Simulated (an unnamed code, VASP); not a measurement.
## One calculation of Mg2Si, two programs

```xyz
3
Lattice="0.0000 3.1650 3.1650 3.1650 0.0000 3.1650 3.1650 3.1650 0.0000" Properties=species:S:1:pos:R:3 pbc="T T T"
Si    0.0000    0.0000    0.0000
Mg    1.5825    1.5825    1.5825
Mg    4.7475    4.7475    4.7475
```

Alike in both runs: task relaxation of cell and atoms; functional PBE; dispersion D3(BJ); k mesh 10 × 10 × 10; occupations gaussian, width 0.01 eV; no spin polarisation.

```csv
,VASP,unnamed code
version,VASP 6.6.1,unnamed code
potentials or method,"VASP PAW PBE potentials, release 64 (Si, Mg)","scalar-relativistic, plane waves, PAW"
plane-wave cutoff (eV),600,420
valence electrons in the cell,8,24
```

VASP gave:

- gap on the k mesh at the Fermi level, each at its own relaxed structure (eV): 0.16
- relaxed volume (Å³/atom): 20.53
- relaxed length of the cell vector where the two differ most in proportion (Å): 4.433

Task: Estimate the unnamed code's values.

Result: gap on the k mesh at the Fermi level, each at its own relaxed structure (eV): 0.17; relaxed volume (Å³/atom): 20.58; relaxed length of the cell vector where the two differ most in proportion (Å): 4.436.

VASP's potentials hold 8 valence electrons a cell and the unnamed code's 24, so a difference there can come from the potentials and not from the codes.

How long it took:

|  | VASP | unnamed code |
| --- | --- | --- |
| wall time | not given | 5.2 s |
| run on | 1 core | 4 threads |
| processor | Intel Xeon Platinum 8259CL (Skylake/Cascade Lake) | Intel Xeon at 2.7 GHz |
| launch command | `mpirun -np 1 vasp_std > vasp.out` | `dft run input.yaml --threads 4 --pin off --max-ram 12288MiB --backend cpu --events-out ev --progress --plain --runs-dir out` |

Each time is that of a single run on a shared host, so it is rough. The unnamed code's time covers its whole relaxation, of 4 steps. The unnamed code was a development build. These times show the scale of the cost.
